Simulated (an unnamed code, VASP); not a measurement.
**Two plane-wave programs on CaMgPdC6N6**

```
Ca Mg Pd C N
1.0
     0.00000    5.65479    5.65479
     5.65479    0.00000    5.65479
     5.65479    5.65479    0.00000
Ca Mg Pd C N
1 1 1 6 6
Direct
  0.50000 0.50000 0.50000
  0.75000 0.75000 0.75000
  0.00000 0.00000 0.00000
  0.82147 0.17853 0.17853
  0.17853 0.17853 0.82147
  0.82147 0.17853 0.82147
  0.17853 0.82147 0.82147
  0.82147 0.82147 0.17853
  0.17853 0.82147 0.17853
  0.71873 0.28127 0.28127
  0.28127 0.28127 0.71873
  0.71873 0.28127 0.71873
  0.28127 0.71873 0.71873
  0.71873 0.71873 0.28127
  0.28127 0.71873 0.28127
```

Alike in both runs: functional PBE; k mesh 4 × 4 × 4; occupations gaussian, width 0.1 eV; no spin polarisation.

The unnamed code relaxed the structure, and its values are those at the end. VASP's run is a single point on that final structure, the one shown.

|  | VASP | unnamed code |
| --- | --- | --- |
| version | VASP 6.6.1 | unnamed code |
| potentials or method | VASP PAW PBE potentials, release 64 (Ca_sv, Mg, Pd, C, N) | scalar-relativistic, plane waves, PAW |
| plane-wave cutoff (eV) | 520 | 420 |
| valence electrons in the cell | 76 | 92 |

|  | VASP | unnamed code | unnamed code less VASP |
| --- | --- | --- | --- |
| gap on the k mesh at the Fermi level (eV) | 0.17 | 0.18 | +0.006 |
| least direct gap on the mesh (eV) | 0.17 | 0.18 | +0.006 |
| pressure (GPa) | 0.3 | 0.0 | -0.33 |
| rms of the force components (eV/Å) | 0.239 | 0.008 | -0.2309 |

One of these differences is far larger than is usual between the two programs; its cause wasn't traced. VASP's potentials hold 76 valence electrons a cell and the unnamed code's 92, so a difference there can come from the potentials and not from the codes.

Noted on VASP's run: the standard files for N, O and F lose accuracy on very short bonds.

Cost of the runs:

- unnamed code: 86 s of wall time on 1 thread of an Intel Xeon at 2.8 GHz (Skylake/Cascade Lake), started by `dft run input.yaml --threads 1 --pin off --max-ram 2560MiB --backend cpu --events-out ev --progress --plain --runs-dir out`.

Each run was timed once on a host shared with other jobs, which can slow it. The unnamed code's time covers its whole relaxation, of 8 steps. The unnamed code was a development build. These times show the scale of the cost.
